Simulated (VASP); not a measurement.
Here is a VASP 6.6.1 calculation.

INCAR

```
ALGO = Normal
EDIFF = 1E-6
ENCUT = 500
GGA = PE
GGA_COMPAT = False
ISIF = 2
ISMEAR = 0
LASPH = True
LCHARG = True
LELF = True
LREAL = False
LVHAR = True
LWAVE = False
NBANDS = 26
NELM = 120
PREC = Accurate
SIGMA = 0.02
```

KPOINTS

```
k-points
0
Gamma
  12 12 6
```

File POSCAR:

```
SiGe
1.0
    3.9453203965      0.0000000000      0.0000000000
   -1.9726601983      3.4167476895      0.0000000000
    0.0000000000      0.0000000000      6.5115028985
Ge Si
2 2
Direct
    0.3333333333      0.6666666667     -0.0048089025
    0.3333333333      0.6666666667      0.3788089025
    0.6666666667      0.3333333333      0.5042763220
    0.6666666667      0.3333333333      0.8697236780
```

Potentials or basis: VASP PAW PBE potentials, release 64 (Ge_d, Si).

The run is started by

```bash
$ cat potpaw_PBE.64/Ge_d/POTCAR potpaw_PBE.64/Si/POTCAR > POTCAR
$ mpirun -np 1 vasp_std > vasp.out
```

Task: Estimate the pressure.

Result: -0.1 GPa.

Task: What does it give for the band gap on the k mesh?

Result: 0.36 eV (least direct gap 0.45 eV).

Forces on the atoms (eV/Å):
```
Ge   0.000  0.000 -0.005
Ge   0.000  0.000  0.005
Si   0.000  0.000  0.000
Si   0.000  0.000  0.000
```

Caveat: semilocal functionals underestimate gaps, and a narrow one can read as zero. A k mesh can miss the band edges.

Cost: the PBE single point behind this (4 atoms in its input) needed 1.8 min on one MPI rank of Intel Xeon 8481C. The host was shared with other jobs.
